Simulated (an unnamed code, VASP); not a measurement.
BiTe in VASP and in the unnamed code

```
Bi Te
1.0
     2.42271    1.39875    3.31729
    -2.42271    1.39875    3.31729
     0.00000   -2.79750    3.31729
Bi Te
1 1
Cartesian
  0.0000 0.0000 4.9759
  0.0000 -0.0645 -0.0382
```

Change from the starting cell: all Te atoms moved +0.075 Å, as atom 2 towards its neighbour atom 1 (Bi) at 3.252 Å.

Alike in both runs: task single point; functional r2SCAN; k mesh 12 × 12 × 12; occupations fermi-dirac, width 0.1 eV; no spin polarisation.

|  | VASP | unnamed code |
| --- | --- | --- |
| version | VASP 6.6.1 | unnamed code |
| potentials or method | VASP PAW PBE potentials, release 64 (Bi_d, Te) | scalar-relativistic, plane waves, PAW |
| plane-wave cutoff (eV) | 520 | 500 |
| valence electrons in the cell | 21 | 31 |

|  | VASP | unnamed code | unnamed code less VASP |
| --- | --- | --- | --- |
| gap on the k mesh at the Fermi level (eV) | none | none | - |
| pressure (GPa) | -0.7 | -0.6 | +0.03 |
| traceless stress, the component that is largest in VASP (GPa) | 0.20 | 0.19 | -0.006 |
| rms of the force components (eV/Å) | 0.083 | 0.082 | -0.0009 |

VASP's potentials were made for PBE, not for r2SCAN. Atom by atom the forces differ by 0.001 eV/Å (rms over components). A gap of «none» marks a metal or a gap that the smearing closes. VASP's potentials hold 21 valence electrons a cell and the unnamed code's 31, so a difference there can come from the potentials and not from the codes.

Spin-orbit coupling is off throughout.

How long it took:

|  | VASP | unnamed code |
| --- | --- | --- |
| wall time | not given | 129 s |
| run on | 1 core | 1 thread |
| processor | Intel Xeon Platinum 8488C (Sapphire Rapids) | AMD EPYC 7R43 (Zen 3) |
| launch command | `mpirun -np 1 vasp_std > vasp.out` | `dft run input.yaml --threads 1 --pin off --max-ram 2560MiB --backend cpu --events-out ev --progress --plain --runs-dir out` |

Each time is that of a single run on a host shared with other jobs, which can slow it. A run may also have computed things that aren't shown. The unnamed code was a development build. These times show the scale of the cost.
